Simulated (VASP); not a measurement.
Write the native input for VASP 6.6.1 that does the following.

| Property | Result |
| --- | --- |
| Task | single point |
| Functional | LDA |
| Potentials or basis | VASP PAW LDA potentials, release 64 (Rh_pv) |
| Cutoff | 520 eV |
| k mesh | 21 × 21 × 12 |
| Occupations | gaussian, width 0.15 eV |
| Spin | no spin polarisation |
| Dipole correction | no |
| Further INCAR settings | ALGO = Fast; EDIFF = 1e-07; NBANDS = 22 |

The structure of Rh lies in POSCAR:

```
Rh
1.0
    2.7309790422      0.0000000000      0.0000000000
   -1.3654895211      2.3650972278      0.0000000000
    0.0000000000      0.0000000000      4.4284890000
Rh
2
Direct
    0.7300890064      0.4601780129      0.7500000000
    0.3333333333      0.6666666667      0.2500000000
```

This cell differs from its parent crystal: atom 1 (Rh) moved by (+0.300, +0.000) A along y and z.

The input as run:

INCAR

```
SYSTEM = Rh
  PREC = Accurate
  ENCUT = 520
  EDIFF = 1E-7
  ISMEAR = 0
  SIGMA = 0.15
  LREAL = .False.
  LASPH = .True.
  NELM = 60
  ALGO = Fast
  ISIF = 2
  LWAVE = .False.
  LCHARG = .False.
  GGA = CA
  NBANDS = 22
```

KPOINTS

```
regular mesh
0
Gamma
  21 21 12
  0 0 0
```

Potentials or basis: VASP PAW LDA potentials, release 64 (Rh_pv).

Command:

```sh
$ cat potpaw_LDA.64/Rh_pv/POTCAR > POTCAR
$ mpirun -np 1 vasp_std > vasp.out
```

It gave:

```yaml
Pressure: -16.5 GPa
Largest_force: 0.811 eV/Å
Band_gap_on_the_k_mesh: zero (bands 15 and 16 overlap by 2.18 eV)
```

Caveat: the cell differs from its parent crystal (atom 1 (Rh) moved by (+0.300, +0.000) A along y and z); the cell stands under tension.

Wall time 7.8 min on 1 thread of Oxide Virtual Turin-like Processor, with other jobs on the host, peak memory 0.42 GiB.
